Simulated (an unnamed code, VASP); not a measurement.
**GaN: VASP beside the unnamed code**

```
Ga N
1.0
     3.22770    0.00000    0.00000
    -1.61385    2.79527    0.00000
     0.00000    0.00000    5.16600
Ga N
2 2
Direct
  0.33333 0.66667 0.00000
  0.66667 0.33333 0.50000
  0.33333 0.66667 0.37500
  0.66667 0.33333 0.87500
```

Change from the starting cell: strain +0.015 along x and y, +0.000 along z, atoms carried along.

Alike in both runs: task single point; functional r2SCAN; k mesh 12 × 12 × 6; occupations gaussian, width 0.05 eV; no spin polarisation.

|  | VASP | unnamed code |
| --- | --- | --- |
| version | VASP 6.6.1 | unnamed code |
| potentials or method | VASP PAW PBE potentials, release 64 (Ga_d, N_h) | scalar-relativistic, plane waves, PAW |
| plane-wave cutoff (eV) | 1460 | 500 |
| valence electrons in the cell | 36 | 36 |

```tsv
	VASP	unnamed code	unnamed code less VASP
gap on the k mesh at the Fermi level (eV)	2.20	2.21	+0.006
least direct gap on the mesh (eV)	2.20	2.21	+0.006
pressure (GPa)	-3.5	-4.4	-0.95
traceless stress, the component that is largest in VASP (GPa)	5.07	4.97	-0.101
rms of the force components (eV/Å)	0.167	0.163	-0.0043
```

VASP's potentials were made for PBE, not for r2SCAN. Atom by atom the forces differ by 0.004 eV/Å (rms over components). The functional is the same, so the differences come from potentials, cutoffs and numerics.

Cost of the runs:

|  | VASP | unnamed code |
| --- | --- | --- |
| wall time | not given | 12 s |
| run on | 1 core | 1 thread |
| processor | Intel Xeon 6975P-C (Granite Rapids) | Intel Xeon at 2.7 GHz |
| launch command | `mpirun -np 1 vasp_std > vasp.out` | `dft run input.yaml --threads 1 --pin off --max-ram 2560MiB --backend cpu --events-out ev --progress --plain --runs-dir out` |

Each time is that of a single run on a shared host, so it is rough. A time includes anything else that the run computed. The unnamed code was a development build. These times show the scale of the cost.
